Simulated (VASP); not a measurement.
CsBr, 6 atoms in the cell. The typed cell holds 6 atoms: a = 5.081 Å, b = 5.081 Å, c = 12.453 Å, α = 90.00°, β = 90.00°, γ = 120.00°. 

```yaml
Program: VASP 6.6.1
Task: single point
Functional: PBEsol
Potentials_or_basis: VASP PAW PBE potentials, release 64 (Cs_sv, Br)
Cutoff: 520 eV
k_mesh: 6 × 6 × 2
Occupations: gaussian, width 0.02 eV
Spin: no spin polarisation
Dipole_correction: no
Further_INCAR_settings: ALGO = Normal; EDIFF = 1e-07; NBANDS = 33
```

Potentials or basis: VASP PAW PBE potentials, release 64 (Cs_sv, Br).

Launch:

```bash
$ cat potpaw_PBE.64/Cs_sv/POTCAR potpaw_PBE.64/Br/POTCAR > POTCAR
$ mpirun -np 1 vasp_std > vasp.out
```

Hardware: 1 thread of Intel(R) Xeon(R) Platinum 8259CL CPU @ 2.50GHz (Skylake/Cascade Lake), with other jobs on the host.

Task: How long does it take, and how much memory?

Result: Wall time 2.5 min on 1 thread of Intel(R) Xeon(R) Platinum 8259CL CPU @ 2.50GHz (Skylake/Cascade Lake), on a shared host, peak memory 0.44 GiB. Counts: scf iterations 15, k points 14.
